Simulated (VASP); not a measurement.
Here is a VASP 6.6.1 calculation.

Contents of INCAR:

```
SYSTEM = SrPrI
  PREC = Accurate
  ENCUT = 500
  EDIFF = 1E-7
  ISMEAR = 0
  SIGMA = 0.1
  LREAL = .FALSE.
  LASPH = .TRUE.
  NELM = 200
  ALGO = Normal
  ISIF = 3
  LWAVE = .FALSE.
  LCHARG = .FALSE.
  GGA = PE
  IBRION = 2
  NSW = 100
  EDIFFG = -0.01
  GGA_COMPAT = .FALSE.
  NELMIN = 4
  LMAXMIX = 6
```

The input KPOINTS:

```
Automatic mesh
0
G
  10 10 8
  0 0 0
```

POSCAR

```
SrPrI
1.0
    5.2442052380      0.0000000000      0.0000000000
    0.0000000000      5.2442052380      0.0000000000
    0.0000000000      0.0000000000      6.2246545121
Sr Pr I
1 1 1
Direct
    0.5000000000      0.5000000000      0.5000000000
    0.0000000000      0.0000000000      0.5000000000
    0.0000000000      0.0000000000      0.0000000000
```

Potentials or basis: VASP PAW PBE potentials, release 64 (Sr_sv, Pr_3, I), 4f in core.

The run is started by

```console
$ cat potpaw_PBE.64/Sr_sv/POTCAR potpaw_PBE.64/Pr_3/POTCAR potpaw_PBE.64/I/POTCAR > POTCAR
$ mpirun -np 1 vasp_std > vasp.out
```

(1) What does it give for the relaxed cell?

(2) Estimate the band gap on the k mesh.

(3) What does it give for the relaxed volume?

## Answers

(1) a = 5.196 Å, b = 5.196 Å, c = 6.215 Å, α = 90.00°, β = 90.00°, γ = 90.00°.

(2) zero (bands 14 and 15 overlap by 0.45 eV).

(3) 55.94 Å³/atom.

Caveat: spin-orbit coupling is left out, which moves the levels of the heavy elements; the 4f electrons are frozen in the core, so they carry no moment and show no levels; the run has no spin polarisation.

Time and hardware: the PBE cell relaxation behind this (3 atoms in its input) took 6.7 min (wall time) on one MPI rank of Intel Xeon 6975P-C (Granite Rapids). The host was shared with other jobs.
